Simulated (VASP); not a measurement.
# SiC (F-43m) in VASP: notebook

Runs on SiC. Level: LDA. Tasks: elastic constants.

Program: VASP 6.6.1. These are calculated values, not measurements. Logs are shortened: lines on timing, memory, paths and dates and some standing lists are left out, and cuts for length are marked.

## 1. The cell of the first run

It takes space group F-43m (No. 216, cubic). The conventional cell has a = 4.158 Å, b = 4.158 Å, c = 4.158 Å, α = 90.00°, β = 90.00°, γ = 90.00°. Within 2.4 Å of Si (site symmetry -43m) lie 4 C at 1.80 Å. Within 2.4 Å of C (site symmetry -43m) lie 4 Si at 1.80 Å.

## 2. Elastic constants, LDA

File INCAR:

```
  PREC = Accurate
  ENCUT = 600
  EDIFF = 1E-8
  ISMEAR = 0
  SIGMA = 0.01
  LREAL = False
  LASPH = True
  NELM = 80
  ALGO = Normal
  ISIF = 3
  LWAVE = False
  LCHARG = True
  IBRION = 6
  NFREE = 2
  POTIM = 0.015
  NSW = 1
```

File KPOINTS:

```
regular mesh
0
Gamma
  12 12 12
```

File POSCAR:

```
SiC
1.0
    0.0000000000      2.0789217357      2.0789217357
    2.0789217357      0.0000000000      2.0789217357
    2.0789217357      2.0789217357      0.0000000000
Si C
1 1
Direct
    0.0000000000      0.0000000000      0.0000000000
    0.7500000000      0.7500000000      0.7500000000
```

Potentials or basis: VASP PAW LDA potentials, release 64 (Si, C).

Command:

```console
> cat potpaw_LDA.64/Si/POTCAR potpaw_LDA.64/C/POTCAR > POTCAR
> mpirun -np 1 vasp_std > vasp.out
```

OUTCAR:

```text
PREC = Accurate
   ENCUT = 600
   EDIFF = 1E-8
   ISMEAR = 0
   LREAL = False
   LASPH = True
   NELM = 80
   ISIF = 3
   IBRION = 6
   NFREE = 2
   POTIM = 0.015
   NSW = 1

 ion  position               nearest neighbor table
   1  0.000  0.000  0.000-   2 1.80   2 1.80   2 1.80   2 1.80
   2  0.750  0.750  0.750-   1 1.80   1 1.80   1 1.80   1 1.80

  LATTYP: Found a face centered cubic cell.
 ALAT       =     4.1578434714

  Lattice vectors:

 A1 = (   0.0000000000,   2.0789217357,   2.0789217357)
 A2 = (   2.0789217357,   0.0000000000,   2.0789217357)
 A3 = (   2.0789217357,   2.0789217357,   0.0000000000)

Analysis of symmetry for initial positions (statically):
=====================================================================
 Subroutine PRICEL returns:
 Original cell was already a primitive cell.

 Routine SETGRP: Setting up the symmetry group for a
 face centered cubic supercell.

 Subroutine GETGRP returns: Found 24 space group operations
 (whereof 24 operations were pure point group operations)
 out of a pool of 48 trial point group operations.

The static configuration has the point symmetry T_d .

Analysis of symmetry for dynamics (positions and initial velocities):
=====================================================================
 Subroutine PRICEL returns:
 Original cell was already a primitive cell.

 Routine SETGRP: Setting up the symmetry group for a
 face centered cubic supercell.

 Subroutine GETGRP returns: Found 24 space group operations
 (whereof 24 operations were pure point group operations)
 out of a pool of 48 trial point group operations.

The dynamic configuration has the point symmetry T_d .

 Subroutine INISYM returns: Found 24 space group operations
 (whereof 24 operations are pure point group operations),
 and found     1 'primitive' translations

----------------------------------------------------------------------------------------

                                     Primitive cell

  volume of cell :      17.9698

  direct lattice vectors                    reciprocal lattice vectors
     0.000000000  2.078921736  2.078921736    -0.240509295  0.240509295  0.240509295
     2.078921736  0.000000000  2.078921736     0.240509295 -0.240509295  0.240509295
     2.078921736  2.078921736  0.000000000     0.240509295  0.240509295 -0.240509295

  length of vectors
     2.940039314  2.940039314  2.940039314     0.416574318  0.416574318  0.416574318

  position of ions in fractional coordinates (direct lattice)
     0.000000000  0.000000000  0.000000000
     0.750000000  0.750000000  0.750000000

  ion indices of the primitive-cell ions
   primitive index   ion index
                 1           1
                 2           2

----------------------------------------------------------------------------------------

 KPOINTS: regular mesh

Automatic generation of k-mesh.
 Grid dimensions read from file:
 generate k-points for:   12   12   12

 Generating k-lattice:

  Cartesian coordinates                     Fractional coordinates (reciprocal lattice)
    -0.020042441  0.020042441  0.020042441     0.083333333  0.000000000  0.000000000
     0.020042441 -0.020042441  0.020042441     0.000000000  0.083333333  0.000000000
     0.020042441  0.020042441 -0.020042441     0.000000000  0.000000000  0.083333333

  Length of vectors
     0.034714526  0.034714526  0.034714526

  Shift w.r.t. Gamma in fractional coordinates (k-lattice)
     0.000000000  0.000000000  0.000000000

 Subroutine IBZKPT returns following result:
 ===========================================

[... 95 lines left out ...]

  energy without entropy =      -16.40851028  energy(sigma->0) =      -16.40851028

------------------------ aborting loop because EDIFF is reached ----------------------------------------

  FORCE on cell =-STRESS in cart. coord.  units (eV):
  Direction    XX          YY          ZZ          XY          YZ          ZX
  --------------------------------------------------------------------------------------
  -------------------------------------------------------------------------------------
  Total        3.9580812      3.9580812      3.9580812      0.0000000      0.0000000      0.0000000
  in kB      352.8993570    352.8993570    352.8993570      0.0000000      0.0000000      0.0000000
  external PRESSURE =     352.8993570 kB  Pullay stress =       0.0000000 kB
[... 89 lines left out ...]
  FREE ENERGIE OF THE ION-ELECTRON SYSTEM (eV)
  ---------------------------------------------------
  free  energy   TOTEN  =       -16.3424734351 eV

  energy  without entropy=      -16.3424734351  energy(sigma->0) =      -16.34247344

 E-fermi :  10.1413     XC(G=0): -12.2350

 val. band max:       10.0044991028   @ k =   0.0000   0.0000   0.0000
 cond. band min:      10.9896946359   @ k =   0.5000   0.5000   0.0000
 fundamental gap:      0.9851955332
 Fermi energy:        10.1413257598

 k-point     1 :       0.0000    0.0000    0.0000
  band No.  band energies     occupation
      1      -6.6503      2.00000
      2       9.9014      2.00000
      3       9.9014      2.00000
      4      10.0045      2.00000
      5      18.1004      0.00000
      6      18.2708      0.00000
      7      18.3032      0.00000
      8      18.3032      0.00000
[... 243 lines left out ...]
 k-point    24 :      -0.4167    0.1667    0.0000
  band No.  band energies     occupation
      1      -2.0705      2.00000
      2       1.1426      2.00000
      3       6.7865      2.00000
      4       8.2200      2.00000
      5      15.3681      0.00000
      6      18.9289      0.00000
      7      19.1047      0.00000
      8      22.6218      0.00000

 [... further k-points ...]

[... ionic steps 4 to 14 ...]

--------------------------------------- Ionic step       15  -------------------------------------------

 number of electron       8.0000000 magnetization

------------------------ aborting loop because EDIFF is reached ----------------------------------------
[... 67 lines left out ...]
--------------------------------------- Ionic step       17  -------------------------------------------

 number of electron       8.0000000 magnetization

 Free energy of the ion-electron system (eV)
  ---------------------------------------------------
  ext. energy  EPLUGINS =         0.00000000
  ---------------------------------------------------
  free energy    TOTEN  =       -16.40560370 eV

  energy without entropy =      -16.40560370  energy(sigma->0) =      -16.40560370

 E-fermi :   9.8943     XC(G=0): -12.1679

 val. band max:        9.8169259744   @ k =   0.0000   0.0000   0.0000
 cond. band min:      10.9170803542   @ k =   0.5000   0.5000   0.0000
 fundamental gap:      1.1001543798
 Fermi energy:         9.8943329732

 k-point     1 :       0.0000    0.0000    0.0000
  band No.  band energies     occupation
      1      -6.7136      2.00000
      2       9.6707      2.00000
      3       9.7450      2.00000
      4       9.8169      2.00000
      5      17.7241      0.00000
      6      17.9562      0.00000
      7      17.9802      0.00000
      8      18.0045      0.00000
[... 282 lines left out ...]
  FREE ENERGIE OF THE ION-ELECTRON SYSTEM (eV)
  ---------------------------------------------------
  free  energy   TOTEN  =       -16.4056036992 eV

  energy  without entropy=      -16.4056036992  energy(sigma->0) =      -16.40560370

 INTERNAL STRAIN TENSORS FROM STRAINED CELLS
 ============================================

 INTERNAL STRAIN TENSOR FOR ION    1 for displacements in x,y,z  (eV/Angst):
          X           Y           Z          XY          YZ          ZX
  --------------------------------------------------------------------------------
  x     0.00000    -0.00000     0.00000    -0.00000   -16.24468     0.00000
  y    -0.00000    -0.00000     0.00000     0.00000    -0.00000   -16.24479
  z    -0.00000    -0.00000    -0.00000   -16.24419    -0.00000     0.00000

 INTERNAL STRAIN TENSORS FROM DISPLACED ATOMS
 ============================================

 INTERNAL STRAIN TENSOR FOR ION    1 for displacements in x,y,z  (eV/Angst):
          X           Y           Z          XY          YZ          ZX
  --------------------------------------------------------------------------------
  x     0.00000     0.00000     0.00000     0.00000   -16.24114     0.00000
  y    -0.00000     0.00000    -0.00000     0.00000     0.00000   -16.24114
  z     0.00000     0.00000     0.00000   -16.24114     0.00000     0.00000

 INTERNAL STRAIN TENSOR FOR ION    2 for displacements in x,y,z  (eV/Angst):
          X           Y           Z          XY          YZ          ZX
  --------------------------------------------------------------------------------
  x     0.00000     0.00000     0.00000     0.00000    16.24020     0.00000
  y     0.00000     0.00000     0.00000     0.00000     0.00000    16.24020
  z     0.00000     0.00000     0.00000    16.24020     0.00000     0.00000

 Eigenvectors and eigenvalues of the dynamical matrix
 ----------------------------------------------------

   1 f  =   27.394890 THz   172.127172 2PiTHz  913.795176 cm-1   113.296111 meV
             X         Y         Z           dx          dy          dz
      0.000000  0.000000  0.000000    -0.547340    0.000000    0.000000
      3.118383  3.118383  3.118383     0.836910    0.000000    0.000000
[... 21 lines left out ...]
   6 f/i=    0.000752 THz     0.004726 2PiTHz    0.025091 cm-1     0.003111 meV
             X         Y         Z           dx          dy          dz
      0.000000  0.000000  0.000000     0.000000    0.000000    0.836910
      3.118383  3.118383  3.118383     0.000000    0.000000    0.547340

--------------------------------------------------------------------------------------------------------

 ELASTIC MODULI CONTR FROM IONIC RELAXATION (kBar)
 Direction    XX          YY          ZZ          XY          YZ          ZX
 --------------------------------------------------------------------------------
 XX          -0.0000     -0.0000     -0.0000      0.0000      0.0000     -0.0000
 YY          -0.0000     -0.0000     -0.0000      0.0000      0.0000      0.0000
 ZZ          -0.0000     -0.0000     -0.0000      0.0000      0.0000     -0.0000
 XY           0.0000      0.0000      0.0000   -910.2770      0.0000      0.0000
 YZ           0.0000      0.0000      0.0000      0.0000   -910.2770      0.0000
 ZX          -0.0000      0.0000     -0.0000      0.0000      0.0000   -910.2770
 --------------------------------------------------------------------------------

 TOTAL ELASTIC MODULI (kBar)
 Direction    XX          YY          ZZ          XY          YZ          ZX
 --------------------------------------------------------------------------------
 XX        4906.4325   2338.6588   2338.6588     -0.0000     -0.0000     -0.0000
 YY        2338.6588   4906.4325   2338.6588      0.0000     -0.0000      0.0000
 ZZ        2338.6588   2338.6588   4906.4325      0.0000      0.0000      0.0000
 XY          -0.0000      0.0000      0.0000   2983.5211      0.0000     -0.0000
 YZ          -0.0000     -0.0000      0.0000      0.0000   2983.5211      0.0000
 ZX          -0.0000      0.0000      0.0000     -0.0000      0.0000   2983.5211
 --------------------------------------------------------------------------------
```

Run time: 5.2 min. Hardware: 1 thread of AMD EPYC 9R45 (Zen 5), shared host; peak memory 0.26 GiB.

Results:

```yaml
Elastic_constants_C11_C12_C44: 526, 269, 298 GPa
Voigt_bulk_modulus: 355 GPa
Highest_phonon_frequency_at_Γ_LO-TO_splitting_left_out: 914 cm⁻¹
```

Phonon frequencies in cm⁻¹ (negative: imaginary):
| q point | frequencies |
| --- | --- |
| (0.000, 0.000, 0.000) | 0 0 0 914 914 914 |

Elastic tensor in Voigt notation (GPa, in the Cartesian axes of the cell as first typed):
```
526 269 269   0   0   0
269 526 269   0   0   0
269 269 526   0   0   0
  0   0   0 298   0   0
  0   0   0   0 298   0
  0   0   0   0   0 298
```

Clamped-ion elastic tensor (GPa):
```
526 269 269   0   0   0
269 526 269   0   0   0
269 269 526   0   0   0
  0   0   0 389   0   0
  0   0   0   0 389   0
  0   0   0   0   0 389
```

On the elastic constants: the cell is under a pressure of 35.3 GPa, the mean of the first three numbers on OUTCAR's first "in kB" line. With IBRION = 6, VASP's tables follow a convention in which the nine constants of the upper-left block (C11, C12, …, C33) lack the cell's pressure, while stability, moduli and sound speeds follow from the slopes of stress against strain, which include it. So 35.3 GPa was added to those nine, and the others, such as C44, are unchanged. That makes C11 526 GPa in place of 491, and the Voigt bulk modulus 355 GPa in place of 319. The table in the OUTCAR excerpt is as VASP printed it.

Caveat: the cell is under stress, which shifts elastic constants.

## 3. Elastic constants, LDA

This run uses another cell than the first one, of 9.47 Å³/atom.

File INCAR:

```
PREC = Accurate
ENCUT = 600
EDIFF = 1E-8
ISMEAR = 0
SIGMA = 0.01
LREAL = False
LASPH = True
NELM = 100
ALGO = Normal
ISIF = 3
LWAVE = False
LCHARG = False
GGA = CA
IBRION = 6
NFREE = 2
POTIM = 0.015
NSW = 1
```

KPOINTS is that of step 2.

File POSCAR:

```
SiC
1.0
    0.0000000000      2.1154716510      2.1154716510
    2.1154716510      0.0000000000      2.1154716510
    2.1154716510      2.1154716510      0.0000000000
Si C
1 1
Direct
    0.0000000000      0.0000000000      0.0000000000
    0.7500000000      0.7500000000      0.7500000000
```

Potentials or basis: VASP PAW LDA potentials, release 64 (Si, C).

Command:

```console
> cat potpaw_LDA.64/Si/POTCAR potpaw_LDA.64/C/POTCAR > POTCAR
> mpirun -np 1 vasp_std > vasp.out
```

It took 6.4 min on 1 thread of AMD EPYC 9R45 (Zen 5), shared host; peak memory 0.26 GiB.

It converged, with:

- Elastic constants C11, C12, C44: 469, 209, 280 GPa
- Voigt bulk modulus: 296 GPa
- Highest phonon frequency at Γ, LO-TO splitting left out: 862 cm⁻¹

Phonon frequencies in cm⁻¹ (negative: imaginary):
| q point | frequencies |
| --- | --- |
| (0.000, 0.000, 0.000) | 0 0 0 862 862 862 |

Elastic tensor in Voigt notation (GPa, in the Cartesian axes of the cell as first typed):
```
469 209 209   0   0   0
209 469 209   0   0   0
209 209 469   0   0   0
  0   0   0 280   0   0
  0   0   0   0 280   0
  0   0   0   0   0 280
```

Clamped-ion elastic tensor (GPa):
```
469 209 209   0   0   0
209 469 209   0   0   0
209 209 469   0   0   0
  0   0   0 340   0   0
  0   0   0   0 340   0
  0   0   0   0   0 340
```

On the elastic constants: here the cell is under a pressure of 18.3 GPa, so 18.3 GPa was added to the nine constants of the upper-left block (C11, C12, …, C33). That makes C11 469 GPa in place of 451, and the Voigt bulk modulus 296 GPa in place of 278.

Caveat: the cell is under stress, which shifts elastic constants.

[end of part 1 of 2]
